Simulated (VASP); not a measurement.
Wanted: the native input for a VASP 6.6.1 run.

```yaml
Task: single point
Functional: LDA
Potentials_or_basis: VASP PAW LDA potentials, release 64 (Co_sv)
Cutoff: 690 eV
k_mesh: 19 × 19 × 11
Occupations: fermi-dirac, width 0.08 eV
Spin: collinear spin, ferromagnetic start
Starting_moments: "[1.7, 1.7] μB"
Dipole_correction: no
Further_INCAR_settings: ALGO = Normal; EDIFF = 1e-06; NBANDS = 28
```

The structure of Co lies in POSCAR:

```
Co
1.0
    2.3793736710      0.0000000000      0.0000000000
   -1.1896868355      2.0605980441      0.0000000000
    0.0000000000      0.0000000000      3.8363172936
Co
2
Direct
    0.3333333333      0.6666666667      0.2500000000
    0.6666666667      0.3333333333      0.7500000000
```

These files were run (other wordings do the same):

INCAR

```
PREC = Accurate
ENCUT = 690
EDIFF = 1E-6
ISMEAR = -1
SIGMA = 0.08
LREAL = F
LASPH = T
NELM = 200
ALGO = Normal
ISIF = 2
LWAVE = F
LCHARG = F
ISPIN = 2
MAGMOM = 1.7 1.7
LORBIT = 11
LMAXMIX = 4
GGA = CA
NBANDS = 28
GGA_COMPAT = F
```

KPOINTS

```
Automatic mesh
0
Gamma
  19 19 11
```

Potentials or basis: VASP PAW LDA potentials, release 64 (Co_sv).

Command:

```bash
$ cat potpaw_LDA.64/Co_sv/POTCAR > POTCAR
$ mpirun -np 1 vasp_std > vasp.out
```

Results of the run:

```yaml
Pressure: 16.5 GPa
Net_moment: 2.65 μB per cell
Site_moments: Co +1.35 μB
Valence_electrons_inside_the_program's_atomic_spheres: Co 15.20
```

Caveat: the cell stands under pressure.

It took 5.9 min on 1 thread of Intel(R) Xeon(R) Platinum 8259CL CPU @ 2.50GHz (Skylake/Cascade Lake), with other jobs on the host, peak memory 0.33 GiB.
